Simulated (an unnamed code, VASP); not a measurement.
**One calculation of SiO2, two programs**

```
Si O
1.0
     4.98770    0.00000    0.00000
     0.00000    4.98770    0.00000
     0.00000    0.00000    6.96970
Si O
4 8
Cartesian
  1.5131 1.5131 0.0000
  0.9807 4.0070 1.7424
  3.4746 3.4746 3.4848
  4.0070 0.9807 5.2273
  1.1849 0.5630 1.2773
  1.9309 3.6787 3.0198
  3.8028 4.4247 4.7622
  3.0568 1.3090 6.5046
  3.6787 1.9309 3.9499
  4.4247 3.8028 2.2075
  1.3090 3.0568 0.4651
  0.5630 1.1849 5.6924
```

Alike in both runs: functional PBE; k mesh 5 × 5 × 4; occupations fermi-dirac, width 0.02 eV; no spin polarisation.

The unnamed code relaxed the structure, and its values are those at the end. VASP's run is a single point on that final structure, the one shown.

```csv
,VASP,unnamed code
version,VASP 6.6.1,unnamed code
potentials or method,"VASP PAW PBE potentials, release 64 (Si, O)","plane-wave PAW, scalar-relativistic"
plane-wave cutoff (eV),520,420
valence electrons in the cell,64,64
```

|  | VASP | unnamed code | unnamed code less VASP |
| --- | --- | --- | --- |
| gap on the k mesh at the Fermi level (eV) | 5.61 | 5.61 | 0.000 |
| pressure (GPa) | 1.1 | 1.0 | -0.12 |
| rms of the force components (eV/Å) | 0.009 | 0.002 | -0.0077 |

The unnamed code's warnings: stress scf threshold loose.

How long it took:

- unnamed code: 53 s of wall time on 1 thread of an Arm Neoverse V2, started by `dft run input.yaml --threads 1 --pin off --max-ram 2560MiB --backend cpu --events-out ev --progress --plain --runs-dir out`.

Each time is that of a single run on a host shared with other jobs, which can slow it. The unnamed code's time covers its whole relaxation, of 6 steps. The unnamed code was a development build.
